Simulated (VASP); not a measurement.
# Ge (Fd-3m) in VASP: single point with PBE

Aim: the single point of Ge with PBE.

Everything below comes from runs of VASP 6.6.1. Logs are shortened: lines on timing, memory, paths and dates and some standing lists are left out, and cuts for length are marked.

## 1. The cell of the first run

The structure is cubic, space group Fd-3m (No. 227). The conventional cell has a = 5.761 Å, b = 5.761 Å, c = 5.761 Å, α = 90.00°, β = 90.00°, γ = 90.00°. Within 3.3 Å of Ge (site symmetry -43m) lie 4 Ge at 2.49 Å.

## 2. Single point, PBE

The input, POSCAR:

```
Ge
1.0
    0.0000000000      2.8805274206      2.8805274206
    2.8805274206      0.0000000000      2.8805274206
    2.8805274206      2.8805274206      0.0000000000
Ge
2
Direct
    0.0000000000      0.0000000000      0.0000000000
    0.2500000000      0.2500000000      0.2500000000
```

The input, INCAR.step1:

```
SYSTEM = Ge
  PREC = Accurate
  ENCUT = 410
  EDIFF = 1E-6
  ISMEAR = 0
  SIGMA = 0.1
  LREAL = .FALSE.
  LASPH = .TRUE.
  NELM = 120
  ALGO = Normal
  ISIF = 2
  LWAVE = .FALSE.
  LCHARG = .TRUE.
  GGA = PE
  NBANDS = 21
  GGA_COMPAT = .FALSE.
  NEDOS = 2001
  LORBIT = 11
```

The input, KPOINTS.step1:

```
Automatic mesh
0
G
  12 12 12
  0 0 0
```

The input, INCAR.step2:

```
SYSTEM = Ge
  PREC = Accurate
  ENCUT = 410
  EDIFF = 1E-6
  ISMEAR = -5
  SIGMA = 0.1
  LREAL = .FALSE.
  LASPH = .TRUE.
  NELM = 120
  ALGO = Normal
  ISIF = 2
  LWAVE = .FALSE.
  LCHARG = .FALSE.
  GGA = PE
  LORBIT = 11
  NEDOS = 2001
  ICHARG = 11
  GGA_COMPAT = .FALSE.
```

The input, KPOINTS.step2:

```
Automatic mesh
0
G
  18 18 18
  0 0 0
```

Potentials or basis: VASP PAW PBE potentials, release 64 (Ge_d).

The run is started by

```
$ cat potpaw_PBE.64/Ge_d/POTCAR > POTCAR
$ cp INCAR.step1 INCAR
$ cp KPOINTS.step1 KPOINTS
$ mpirun -np 1 vasp_std > vasp.out
$ cp INCAR.step2 INCAR
$ cp KPOINTS.step2 KPOINTS
$ mpirun -np 1 vasp_std > vasp.out
```

OUTCAR:

```text
SYSTEM = Ge
   PREC = Accurate
   ENCUT = 410
   EDIFF = 1E-6
   ISMEAR = -5
   LREAL = .FALSE.
   LASPH = .TRUE.
   NELM = 120
   ISIF = 2
   GGA = PE
   LORBIT = 11
   ICHARG = 11

 ion  position               nearest neighbor table
   1  0.000  0.000  0.000-   2 2.49   2 2.49   2 2.49   2 2.49
   2  0.250  0.250  0.250-   1 2.49   1 2.49   1 2.49   1 2.49

  LATTYP: Found a face centered cubic cell.
 ALAT       =     5.7610548412

  Lattice vectors:

 A1 = (   0.0000000000,   2.8805274206,   2.8805274206)
 A2 = (   2.8805274206,   0.0000000000,   2.8805274206)
 A3 = (   2.8805274206,   2.8805274206,   0.0000000000)

Analysis of symmetry for initial positions (statically):
=====================================================================
 Subroutine PRICEL returns:
 Original cell was already a primitive cell.

 Routine SETGRP: Setting up the symmetry group for a
 face centered cubic supercell.

 Subroutine GETGRP returns: Found 48 space group operations
 (whereof 24 operations were pure point group operations)
 out of a pool of 48 trial point group operations.

The static configuration has the point symmetry T_d .
 The point group associated with its full space group is O_h .

Analysis of symmetry for dynamics (positions and initial velocities):
=====================================================================
 Subroutine PRICEL returns:
 Original cell was already a primitive cell.

 Routine SETGRP: Setting up the symmetry group for a
 face centered cubic supercell.

 Subroutine GETGRP returns: Found 48 space group operations
 (whereof 24 operations were pure point group operations)
 out of a pool of 48 trial point group operations.

The dynamic configuration has the point symmetry T_d .
 The point group associated with its full space group is O_h .

 Subroutine INISYM returns: Found 48 space group operations
 (whereof 24 operations are pure point group operations),
 and found     1 'primitive' translations

----------------------------------------------------------------------------------------

                                     Primitive cell

  volume of cell :      47.8020

  direct lattice vectors                    reciprocal lattice vectors
     0.000000000  2.880527421  2.880527421    -0.173579323  0.173579323  0.173579323
     2.880527421  0.000000000  2.880527421     0.173579323 -0.173579323  0.173579323
     2.880527421  2.880527421  0.000000000     0.173579323  0.173579323 -0.173579323

  length of vectors
     4.073680945  4.073680945  4.073680945     0.300648207  0.300648207  0.300648207

  position of ions in fractional coordinates (direct lattice)
     0.000000000  0.000000000  0.000000000
     0.250000000  0.250000000  0.250000000

  ion indices of the primitive-cell ions
   primitive index   ion index
                 1           1
                 2           2

----------------------------------------------------------------------------------------

 KPOINTS: Automatic mesh

Automatic generation of k-mesh.
 Grid dimensions read from file:
 generate k-points for:   18   18   18

 Generating k-lattice:

  Cartesian coordinates                     Fractional coordinates (reciprocal lattice)
    -0.009643296  0.009643296  0.009643296     0.055555556  0.000000000  0.000000000
     0.009643296 -0.009643296  0.009643296     0.000000000  0.055555556  0.000000000
     0.009643296  0.009643296 -0.009643296     0.000000000  0.000000000  0.055555556

  Length of vectors
     0.016702678  0.016702678  0.016702678

  Shift w.r.t. Gamma in fractional coordinates (k-lattice)
     0.000000000  0.000000000  0.000000000

 TETIRR: Found    806 inequivalent tetrahedra from    34992

 Subroutine IBZKPT returns following result:
 ===========================================

 Found    195 irreducible k-points:

 Following reciprocal coordinates:
            Coordinates               Weight
  0.000000  0.000000  0.000000      1.000000
  0.055556  0.000000  0.000000      8.000000
  0.111111  0.000000  0.000000      8.000000
  0.166667  0.000000  0.000000      8.000000
  0.222222  0.000000  0.000000      8.000000
  0.277778  0.000000  0.000000      8.000000
[... 16 lines left out ...]
 -0.277778  0.055556  0.000000     24.000000
 -0.222222  0.055556  0.000000     24.000000
 [... further k-points ...]
   k-points           NKPTS =    195   k-points in BZ     NKDIM =    195   number of bands    NBANDS=     18
   number of dos      NEDOS =   2001   number of ions     NIONS =      2
   total plane-waves  NPLWV =  21952
   dimension x,y,z NGX =    28 NGY =   28 NGZ =   28
   dimension x,y,z NGXF=    56 NGYF=   56 NGZF=   56
   ions per type =               2
   NGX,Y,Z   is equivalent  to a cutoff of  11.43, 11.43, 11.43 a.u.
   NGXF,Y,Z  is equivalent  to a cutoff of  22.85, 22.85, 22.85 a.u.
 SYSTEM =  Ge
   PREC   = accura    normal or accurate (medium, high low for compatibility)
   ISTART =      0    job   : 0-new  1-cont  2-samecut
   ICHARG =     11    charge: 1-file 2-atom 10-const
   ISPIN  =      1    spin polarized calculation?
   LNONCOLLINEAR =      F non collinear calculations
   LSORBIT =      F    spin-orbit coupling
   LASPH  =      T    aspherical Exc in radial PAW
   ENCUT  =  410.0 eV  30.13 Ry    5.49 a.u.   6.73  6.73  6.73*2*pi/ulx,y,z
   NELM   =    120;   NELMIN=  2; NELMDL=  0     # of ELM steps
   EDIFF  = 0.1E-05   stopping-criterion for ELM
   LREAL  =      F    real-space projection
   EDIFFG = 0.1E-04   stopping-criterion for IOM
   NSW    =      0    number of steps for IOM
   IBRION =     -1    ionic relax: 0-MD 1-quasi-New 2-CG
   NFREE  =      0    steps in history (QN), initial steepest desc. (CG)
   ISIF   =      2    stress and relaxation
   ISYM   =      2    0-nonsym 1-usesym 2-fastsym
   POTIM  = 0.5000    time-step for ionic-motion
   TEBEG  =    0.0;   TEEND  =   0.0 temperature during run
   PSTRESS=    0.0 pullay stress
   NELECT =      28.0000    total number of electrons
   NUPDOWN=      -1.0000    fix difference up-down
   EMIN   =  10.00;   EMAX   =-10.00  energy-range for DOS
   EFERMI =   0.00;   METHOD = LEGACY
   ISMEAR =    -5;   SIGMA  =   0.10  broadening in eV -4-tet -1-fermi 0-gaus
   EFERMI_NEDOS =   21; number of points for ismear=-14 and -15
   IALGO  =     38    algorithm
   IMIX   =      4    mixing-type and parameters
     AMIX     =   0.40;   BMIX     =  1.00
     AMIX_MAG =   1.60;   BMIX_MAG =  1.00
  volume/ion in A,a.u.               =      23.90       161.29
  Fermi-wavevector in a.u.,A,eV,Ry     =   1.369763  2.588477 25.527948  1.876251
  Thomas-Fermi vector in A             =   2.495610
   LORBIT       =     11    0 simple, 1 ext, 2 COOP (PROOUT), +10 PAW based schemes
   GGA     = PE    functional components
   LHFCALC =     F    Hartree Fock is set to
   AEXX    =    0.0000 exact exchange contribution
   IVDW    =     0    specifies the selected vdW correction
   LEPSILON=     F    determine dielectric tensor
   LRPA    =     F    only Hartree local field effects (RPA)
 non-spin polarized calculation
 Fermi weights with tetrahedron method with Bloechl corrections
  energy-cutoff  :      410.00
  volume of cell :       47.80
 maximum number of plane-waves:       934

 number of electron      27.9999983 magnetization

 Free energy of the ion-electron system (eV)
  ---------------------------------------------------
  ext. energy  EPLUGINS =         0.00000000
  ---------------------------------------------------
  free energy    TOTEN  =        -9.03793884 eV

  energy without entropy =       -9.03793884  energy(sigma->0) =       -9.03793884

 E-fermi :   4.4735     XC(G=0):  -9.6701

 val. band max:        4.4738034941   @ k =   0.0000   0.0000   0.0000
 cond. band min:       4.4738050688   @ k =   0.0000   0.0000   0.0000
 fundamental gap:      0.0000015747
 Fermi energy:         4.4735374753

 k-point     1 :       0.0000    0.0000    0.0000
  band No.  band energies     occupation
      1     -20.2645      2.00000
      2     -20.2645      2.00000
      3     -20.2645      2.00000
      4     -20.2320      2.00000
      5     -20.2320      2.00000
      6     -20.0498      2.00000
[... 10 lines left out ...]
     17       7.0066      0.00000
     18       7.0066      0.00000

 k-point     2 :       0.0556    0.0000    0.0000
  band No.  band energies     occupation
      1     -20.2663      2.00000
      2     -20.2663      2.00000
      3     -20.2641      2.00000
      4     -20.2299      2.00000
      5     -20.2299      2.00000
      6     -20.0533      2.00000
[... 10 lines left out ...]
     17       7.1040      0.00000
     18       7.1422      0.00000

 k-point     3 :       0.1111    0.0000    0.0000
  band No.  band energies     occupation
      1     -20.2703      2.00000
      2     -20.2703      2.00000
      3     -20.2626      2.00000
      4     -20.2243      2.00000
      5     -20.2243      2.00000
      6     -20.0593      2.00000
[... 10 lines left out ...]
     17       7.3519      0.00000
     18       7.6313      0.00000

 k-point     4 :       0.1667    0.0000    0.0000
  band No.  band energies     occupation
      1     -20.2747      2.00000
      2     -20.2746      2.00000
      3     -20.2606      2.00000
      4     -20.2174      2.00000
      5     -20.2174      2.00000
      6     -20.0653      2.00000
[... 375 lines left out ...]
      4     -20.2014      2.00000
      5     -20.1949      2.00000
      6     -20.0847      2.00000
[... 10 lines left out ...]
     17       8.3002      0.00000
     18      11.2568      0.00000

 k-point    23 :      -0.2778    0.0556    0.0000
  band No.  band energies     occupation
      1     -20.2847      2.00000
      2     -20.2823      2.00000
      3     -20.2527      2.00000
      4     -20.2055      2.00000
      5     -20.1985      2.00000
      6     -20.0827      2.00000
[... 10 lines left out ...]
     17       8.2907      0.00000
     18      10.4605      0.00000

 k-point    24 :      -0.2222    0.0556    0.0000
  band No.  band energies     occupation
      1     -20.2822      2.00000
      2     -20.2788      2.00000
      3     -20.2563      2.00000
      4     -20.2107      2.00000
      5     -20.2039      2.00000
      6     -20.0789      2.00000
[... 10 lines left out ...]
     17       8.1413      0.00000
     18       9.6407      0.00000

 [... further k-points ...]

------------------------ aborting loop because EDIFF is reached ----------------------------------------

  FORCE on cell =-STRESS in cart. coord.  units (eV):
  Direction    XX          YY          ZZ          XY          YZ          ZX
  --------------------------------------------------------------------------------------
  -------------------------------------------------------------------------------------
  Total       -0.1979107     -0.1979107     -0.1979107      0.0000000      0.0000000     -0.0000000
  in kB       -6.6333645     -6.6333645     -6.6333645      0.0000000      0.0000000     -0.0000000
  external PRESSURE =      -6.6333645 kB  Pullay stress =       0.0000000 kB

 VOLUME and BASIS-vectors are now :
 -----------------------------------------------------------------------------
  energy-cutoff  :      410.00
  volume of cell :       47.80
      direct lattice vectors                 reciprocal lattice vectors
     0.000000000  2.880527421  2.880527421    -0.173579323  0.173579323  0.173579323
     2.880527421  0.000000000  2.880527421     0.173579323 -0.173579323  0.173579323
     2.880527421  2.880527421  0.000000000     0.173579323  0.173579323 -0.173579323

 POSITION                                       TOTAL-FORCE (eV/Angst)
 -----------------------------------------------------------------------------------
      0.00000      0.00000      0.00000        -0.000000     -0.000000      0.000000
      1.44026      1.44026      1.44026         0.000000      0.000000     -0.000000
 -----------------------------------------------------------------------------------
    total drift:                                0.000000      0.000000      0.000000

  FREE ENERGIE OF THE ION-ELECTRON SYSTEM (eV)
  ---------------------------------------------------
  free  energy   TOTEN  =        -9.0379388417 eV

  energy  without entropy=       -9.0379388417  energy(sigma->0) =       -9.03793884

 total charge

# of ion       s       p       d       tot
------------------------------------------
    1        1.136   1.209  10.015  12.361
    2        1.136   1.209  10.015  12.361
--------------------------------------------------
tot          2.273   2.418  20.031  24.722
```

Run time: 2 min. Hardware: 1 thread of Intel Xeon 8481C, shared host; peak memory 0.22 GiB.

What came out:

```
Valence electrons inside the program's atomic spheres : Ge 12.36
```

Levels at points of the mesh, in eV from the Fermi level:
| k point | band 12 | band 13 | band 14 | band 15 | band 16 | band 17 |
| --- | --- | --- | --- | --- | --- | --- |
| (0.00, 0.00, 0.00) | -0.45 | 0.00 | 0.00 | 0.00 | 2.53 | 2.53 |
| (0.50, 0.00, 0.00) | -7.36 | -1.32 | -1.32 | 0.03 | 3.72 | 3.72 |
| (0.50, 0.50, 0.00) | -8.69 | -2.89 | -2.89 | 0.82 | 0.82 | 9.08 |
